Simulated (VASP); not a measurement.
# ScSi11O24 (a cell with a defect) in VASP: settings compared

Aim: see how the results for ScSi11O24 (a cell with a defect) move with the level of theory and the settings. Levels: LDA, PBE. Tasks: single point.

All numbers are computed with VASP 6.6.1; they aren't measurements. Logs are shortened: lines on timing, memory, paths and dates and some standing lists are left out, and cuts for length are marked.

## 1. The cell of the first run

The cell holds a defect, 36 atoms: a = 7.454 Å, b = 7.454 Å, c = 10.042 Å, α = 70.32°, β = 70.32°, γ = 71.37°.

## 2. Single point, LDA, collinear spin

Contents of INCAR:

```
ALGO     = Normal         # electronic algorithm
EDIFF    = 1E-6           # SCF threshold, eV
ENCUT    = 520            # plane-wave cutoff, eV
GGA_COMPAT= False        
ISIF     = 2              # what is computed and relaxed
ISMEAR   = -1             # smearing method
ISPIN    = 2              # spin polarisation
LASPH    = True           # aspherical terms in the spheres
LCHARG   = True           # write CHGCAR
LELF     = True           # ELF
LMAXMIX  = 4              # l up to which the mixer works
LORBIT   = 11             # projections on sites
LREAL    = Auto         
LVHAR    = True         
LWAVE    = False          # write WAVECAR
MAGMOM   = 0 0 0 0 0 0 0 0 0 0 0 0.07 0 0.01 0 0 0.18 0.15 0 0.01 0.01 0 0.01 0 0.05 0 0.11 0.03 0.01 0.01 0.02 0.12 0 0.01 0.03 -0.01 # initial moments
NBANDS   = 128            # bands
NELM     = 200            # most SCF steps
NUPDOWN  = 1.0            # fixed moment
PREC     = Accurate       # precision mode
SIGMA    = 0.01           # smearing width, eV
```

Contents of KPOINTS:

```
Automatic mesh
0
Gamma
  1 1 1
  0.25 0.25 0.25
```

Contents of POSCAR:

```
ScSi11O24
1.0
   -2.5104095144      4.3481568267      5.5092742089
    5.0208190287      0.0000000000      5.5092742089
    5.0208190287      8.6963136534      0.0000000000
Si O Sc
11 24 1
Direct
    0.3999777476      0.9060421186      0.0440964384
    0.9098848769      0.4304161222      0.2632695081
   -0.0061880212     -0.0056825323      0.2603698142
    0.5029376849      0.4931101895      0.0060329821
    0.0782488438      0.5684336622      0.4486840113
    0.5895803501      0.0638048012      0.2038752913
    0.3983284649      0.9706220709      0.5391463638
    0.9018726195      0.4321260491      0.7789328738
    0.0035702000      0.0054420255      0.7642620075
    0.1112780470      0.5714698718      0.9308865675
    0.6060607705      0.0660865437      0.7190144894
    0.0565520578      0.4873651345      0.3241025047
    0.5516359085      0.9547886741      0.1039823528
    0.0525709582      0.8060877814      0.3918164678
    0.5698616718      0.2954917251      0.1259940379
    0.1762613358      0.0098030644      0.1149123684
    0.6922952612      0.5386107752      0.3387916832
    0.2899754912      0.4612847497      0.4795051016
    0.8113283893      0.9666268783      0.2214176898
    0.4231505655      0.6705875300      0.0863348041
    0.9355846414      0.1932772198      0.3139356537
    0.4301868983      0.0404578141      0.3623516689
    0.9551802319      0.5086000315      0.0863801296
    0.0748514416      0.4913377735      0.8112369647
    0.5593663612      1.0352114527      0.5806933447
    0.0856085449      0.8088623531      0.8812360728
    0.5862902208      0.2960620834      0.6901821546
    0.1717043355      0.0653328693      0.6146143422
    0.6895035344      0.5360148624      0.8678103416
    0.3320947642      0.4695190265      0.9503007539
    0.8310205732      0.9537214500      0.7270922634
    0.4300819558      0.7369826981      0.6005423041
    0.9263920203      0.1943039461      0.8335018063
    0.4466242627     -0.0139345739      0.8671662306
    0.9128894787      0.5162829559      0.6037606688
    0.5003933653      0.5048717606      0.5308053913
```

Potentials or basis: VASP PAW LDA potentials, release 64 (Si, O, Sc_sv).

Launch:

```
$ cat potpaw_LDA.64/Si/POTCAR potpaw_LDA.64/O/POTCAR potpaw_LDA.64/Sc_sv/POTCAR > POTCAR
$ mpirun -np 1 vasp_std > vasp.out
```

OUTCAR:

```text
EDIFF = 1E-6
   ENCUT = 520
   ISIF = 2
   ISMEAR = -1
   ISPIN = 2
   LASPH = True
   LORBIT = 11
   LREAL = Auto
   NELM = 200
   NUPDOWN = 1.0
   PREC = Accurate

 ion  position               nearest neighbor table
   1  0.400  0.906  0.044-  16 1.62  34 1.62  13 1.62  20 1.63   4 3.05   3 3.09  11 3.10   6 3.13

   2  0.910  0.430  0.263-  17 1.61  23 1.62  21 1.63  12 1.63   3 3.12  10 3.13   5 3.13
   3  0.994  0.994  0.260-  19 1.62  16 1.63  21 1.63  14 1.63   5 3.09   1 3.09   6 3.10   2 3.12

   4  0.503  0.493  0.006-  15 1.62  20 1.63  29 1.63  30 1.63   1 3.05   8 3.08  10 3.09   6 3.14
[... 35 lines left out ...]
  34  0.447  0.986  0.867-   1 1.62  11 1.63
  35  0.913  0.516  0.604-   8 1.64   5 1.64
  36  0.500  0.505  0.531-  32 1.94  27 1.94  18 1.95  17 1.97  11 3.18

  LATTYP: Found a base centered monoclinic cell.
 ALAT       =    12.1085520585
 B/A-ratio  =     0.7181959999
 C/A-ratio  =     0.8293013078
 COS(beta)  =    -0.4146506539

  Lattice vectors:

 A1 = (   2.5104095144,  -4.3481568267,  -5.5092742089)
 A2 = (  -5.0208190287,   0.0000000000,  -5.5092742089)
 A3 = (   5.0208190287,   8.6963136534,   0.0000000000)

Analysis of symmetry for initial positions (statically):
=====================================================================
 Subroutine PRICEL returns:
 Original cell was already a primitive cell.

 Routine SETGRP: Setting up the symmetry group for a
 base centered monoclinic supercell.

 Subroutine GETGRP returns: Found  1 space group operations
 (whereof  1 operations were pure point group operations)
 out of a pool of  4 trial point group operations.

The static configuration has the point symmetry C_1 .

Analysis of symmetry for dynamics (positions and initial velocities):
=====================================================================
 Subroutine PRICEL returns:
 Original cell was already a primitive cell.

 Routine SETGRP: Setting up the symmetry group for a
 base centered monoclinic supercell.

 Subroutine GETGRP returns: Found  1 space group operations
 (whereof  1 operations were pure point group operations)
 out of a pool of  4 trial point group operations.

The dynamic configuration has the point symmetry C_1 .

Analysis of structural, dynamic, and magnetic symmetry:
=====================================================================
 Subroutine PRICEL returns:
 Original cell was already a primitive cell.

 Routine SETGRP: Setting up the symmetry group for a
 base centered monoclinic supercell.

 Subroutine GETGRP returns: Found  1 space group operations
 (whereof  1 operations were pure point group operations)
 out of a pool of  4 trial point group operations.

The overall configuration has the point symmetry C_1 .

 Subroutine INISYM returns: Found  1 space group operations
 (whereof  1 operations are pure point group operations),
 and found     1 'primitive' translations

----------------------------------------------------------------------------------------

                                     Primitive cell

  volume of cell :     481.0987

  direct lattice vectors                    reciprocal lattice vectors
    -2.510409514  4.348156827  5.509274209    -0.099585346  0.057495626  0.090756056
     5.020819029  0.000000000  5.509274209     0.099585346 -0.057495626  0.090756056
     5.020819029  8.696313653  0.000000000     0.049792673  0.086243439 -0.045378028

  length of vectors
     7.453906763  7.453906763 10.041638057     0.146491126  0.146491126  0.109436770

  position of ions in fractional coordinates (direct lattice)
     0.399977748  0.906042119  0.044096438
     0.909884877  0.430416122  0.263269508
     0.993811979  0.994317468  0.260369814
     0.502937685  0.493110190  0.006032982
     0.078248844  0.568433662  0.448684011
     0.589580350  0.063804801  0.203875291
[... 28 lines left out ...]
     0.912889479  0.516282956  0.603760669
     0.500393365  0.504871761  0.530805391

  ion indices of the primitive-cell ions
   primitive index   ion index
                 1           1
[... 42 lines left out ...]
  ---------------------------------------------------
  free energy    TOTEN  =      -309.69484632 eV

  energy without entropy =     -309.69429166  energy(sigma->0) =     -309.69456899

 E-fermi :   0.4674     XC(G=0):  -9.5870

 val. band max:        0.4127748041   @ k =   0.2500   0.2500   0.2500
 cond. band min:       0.5219008104   @ k =   0.2500   0.2500   0.2500
 fundamental gap:      0.1091260063
 Fermi energy:         0.7172416592

 spin component 1

 k-point     1 :       0.2500    0.2500    0.2500
  band No.  band energies     occupation
      1     -45.2234      1.00000
      2     -24.4421      1.00000
      3     -24.4242      1.00000
      4     -24.3946      1.00000
      5     -18.5792      1.00000
      6     -18.2162      1.00000
[... 103 lines left out ...]
    110       8.7510      0.00000
    111       8.8436      0.00000
 Fermi energy:         0.4673978642

 spin component 2

 k-point     1 :       0.2500    0.2500    0.2500
  band No.  band energies     occupation
      1     -45.2348      1.00000
      2     -24.4470      1.00000
      3     -24.4290      1.00000
      4     -24.4009      1.00000
      5     -18.5619      1.00000
      6     -18.2057      1.00000
[... 103 lines left out ...]
    110       8.7651      0.00000
    111       8.8584      0.00000
 [bands above 111 left out]

------------------------ aborting loop because EDIFF is reached ----------------------------------------

  FORCE on cell =-STRESS in cart. coord.  units (eV):
  Direction    XX          YY          ZZ          XY          YZ          ZX
  --------------------------------------------------------------------------------------
  -------------------------------------------------------------------------------------
  Total      -12.1824732    -15.5197244    -14.9869826     -2.9996127     -1.0335381     -0.8971174
  in kB      -40.5706440    -51.6845142    -49.9103526     -9.9894511     -3.4419371     -2.9876226
  external PRESSURE =     -47.3885036 kB  Pullay stress =       0.0000000 kB

 VOLUME and BASIS-vectors are now :
 -----------------------------------------------------------------------------
  energy-cutoff  :      520.00
  volume of cell :      481.10
      direct lattice vectors                 reciprocal lattice vectors
    -2.510409514  4.348156827  5.509274209    -0.099585346  0.057495626  0.090756056
     5.020819029  0.000000000  5.509274209     0.099585346 -0.057495626  0.090756056
     5.020819029  8.696313653  0.000000000     0.049792673  0.086243439 -0.045378028

 POSITION                                       TOTAL-FORCE (eV/Angst)
 -----------------------------------------------------------------------------------
      3.76637      2.12264      7.19522         0.006518     -0.008203     -0.025458
      1.19869      6.24580      7.38409         0.065227      0.000154     -0.019929
      3.80468      6.58551     10.95315         0.027554      0.015812     -0.013922
      1.24353      2.23932      5.48750         0.005154      0.044698      0.003397
      4.91033      4.24214      3.56275        -0.028562      0.006167     -0.008481
     -0.13611      4.33655      3.59968        -0.025999      0.024719     -0.001594
[... 28 lines left out ...]
      3.33181      9.21988      7.87370        -0.153021      0.261171      0.172679
      3.94376      6.79184      5.53828         0.017087     -0.058997      0.028800
 -----------------------------------------------------------------------------------
    total drift:                               -0.020024     -0.006126      0.007181

  FREE ENERGIE OF THE ION-ELECTRON SYSTEM (eV)
  ---------------------------------------------------
  free  energy   TOTEN  =      -309.6948463247 eV

  energy  without entropy=     -309.6942916644  energy(sigma->0) =     -309.69456899

 total charge

# of ion       s       p       d       tot
------------------------------------------
    1        0.646   0.998   0.000   1.644
    2        0.651   1.003   0.000   1.655
    3        0.645   0.993   0.000   1.638
    4        0.645   0.996   0.000   1.641
    5        0.652   0.998   0.000   1.650
    6        0.643   0.997   0.000   1.640
[... 28 lines left out ...]
   35        1.539   3.638   0.000   5.177
   36        2.244   6.277   1.220   9.741
--------------------------------------------------
tot         46.368 104.477   1.220 152.064

 magnetization (x)

# of ion       s       p       d       tot
------------------------------------------
    1       -0.000  -0.000   0.000  -0.000
    2       -0.001  -0.002   0.000  -0.004
    3       -0.000  -0.000   0.000  -0.000
    4       -0.000  -0.000   0.000  -0.000
    5       -0.001  -0.002   0.000  -0.003
    6       -0.000  -0.000   0.000  -0.000
[... 28 lines left out ...]
   35        0.000   0.034   0.000   0.034
   36       -0.001  -0.000  -0.018  -0.019
--------------------------------------------------
tot          0.005   0.820  -0.018   0.807
```

Wall time 7.2 min (1 thread of Oxide Virtual Turin-like, shared host); peak memory 0.47 GiB.

What came out:

* Free energy: -309.6948 eV
* Pressure: -4.7 GPa
* Largest force: 0.372 eV/Å
* Net moment: 1.00 μB per cell
* Site moments: Si -0.00; O +0.07, +0.00, +0.01, +0.18, +0.15, +0.05, +0.11, +0.03, +0.02, +0.12 (each value once); Sc -0.02 μB
* Valence electrons inside the program's atomic spheres: Si 1.64, 1.66, 1.65, 1.62, 1.63, 1.67 (each value once); O 5.18, 5.21, 5.19, 5.22, 5.07, 5.08, 5.20, 5.09 (each value once); Sc 9.74

Forces in eV/Å, atoms in the order of the input:
```
Si   0.007 -0.008 -0.025
Si   0.065  0.000 -0.020
Si   0.028  0.016 -0.014
Si   0.005  0.045  0.003
Si  -0.029  0.006 -0.008
Si  -0.026  0.025 -0.002
Si  -0.001 -0.041  0.031
Si   0.028 -0.044  0.008
Si   0.003  0.043  0.018
Si  -0.034 -0.011  0.008
Si  -0.062 -0.049 -0.041
O    0.244 -0.003 -0.155
O    0.254 -0.068 -0.097
O   -0.185 -0.274 -0.139
O   -0.108 -0.198 -0.128
O   -0.111  0.274 -0.125
O   -0.152  0.261 -0.038
O    0.246 -0.043  0.051
O    0.264  0.026  0.142
O   -0.141 -0.276  0.187
O   -0.148 -0.262  0.121
O   -0.150  0.228  0.152
O   -0.114  0.210  0.167
O    0.280  0.026 -0.180
O    0.217  0.107 -0.228
O   -0.151 -0.264 -0.144
O   -0.184 -0.140 -0.142
O   -0.117  0.271 -0.130
O   -0.156  0.173 -0.192
O    0.279  0.032  0.130
O    0.335  0.033  0.159
O   -0.027 -0.225  0.108
O   -0.145 -0.292  0.144
O   -0.080  0.220  0.180
O   -0.153  0.261  0.173
Sc   0.017 -0.059  0.029
```

Caveat: the k points lie up to 0.92 Å⁻¹ apart, too coarse for converged energies, forces and pressures; the total moment is fixed, so each spin has its own Fermi level and the state may be an excited one.

[end of part 1 of 2]
